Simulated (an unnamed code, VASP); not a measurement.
One calculation of F, two programs

File INCAR:

```
SYSTEM = F
PREC = Accurate
ENCUT = 600
EDIFF = 1E-7
ISMEAR = 0
SIGMA = 0.02
LREAL = .FALSE.
LASPH = .TRUE.
NELM = 80
ALGO = Normal
ISIF = 3
LWAVE = .FALSE.
LCHARG = .FALSE.
GGA = PS
IBRION = 2
NSW = 100
EDIFFG = -0.01
```

KPOINTS

```
Automatic mesh
0
G
  8 8 4
  0 0 0
```

POSCAR

```
F
1.0
    3.2855604554     -1.8302391851      0.0000000000
    3.2855604554      1.8302391851      0.0000000000
    0.0000000000      0.0000000000      6.6896196830
F
4
Direct
    0.9145993652      0.0854006348      0.0937832164
    0.5854006348      0.4145993652      0.5937832164
    0.4145993652      0.5854006348      0.4062167836
    0.0854006348      0.9145993652      0.9062167836
```

Input for the unnamed code:

```yaml
crystal:
  lattice:
    - [3.2855604554, -1.8302391851, 0.0]
    - [3.2855604554, 1.8302391851, 0.0]
    - [0.0, 0.0, 6.689619683]
  atoms:
    - { symbol: F, position: [0.9145993652, 0.0854006348, 0.0937832164] }
    - { symbol: F, position: [0.5854006348, 0.4145993652, 0.5937832164] }
    - { symbol: F, position: [0.4145993652, 0.5854006348, 0.4062167836] }
    - { symbol: F, position: [0.0854006348, 0.9145993652, 0.9062167836] }
basis:
  ecutwfc: 420
kpoints:
  mp_grid: { grid: [8, 8, 4] }
hamiltonian:
  xc: pbesol
scf:
  occupations: { method: gaussian, width: 0.02 }
output:
  forces: true
  stress: true
  eigenvalues: true
relax:
  adjacent_minimum: "off"
  f_tol: 0.01
  max_steps: 80
  cell: { stress_tol: 0.05 }
```

Alike in both runs: task relaxation of cell and atoms; functional PBEsol; k mesh 8 × 8 × 4; occupations gaussian, width 0.02 eV; no spin polarisation.

```csv
,VASP,unnamed code
version,VASP 6.6.1,unnamed code
potentials or method,"VASP PAW PBE potentials, release 64 (F)","scalar-relativistic, plane waves, PAW"
plane-wave cutoff (eV),600,420
valence electrons in the cell,28,28
```

The unnamed code gave:

- gap on the k mesh at the Fermi level, each at its own relaxed structure (eV): 3.24
- relaxed volume (Å³/atom): 20.11
- relaxed length of the cell vector where the two differ most in proportion (Å): 3.761

Q: Estimate VASP's values.

A: gap on the k mesh at the Fermi level, each at its own relaxed structure (eV): 2.81; relaxed volume (Å³/atom): 15.36; relaxed length of the cell vector where the two differ most in proportion (Å): 3.314.

VASP's potentials were made for PBE, not for PBEsol. One of these differences is far larger than is usual between the two programs; its cause wasn't traced.

Noted on VASP's run: the volume moved by over 15 %.
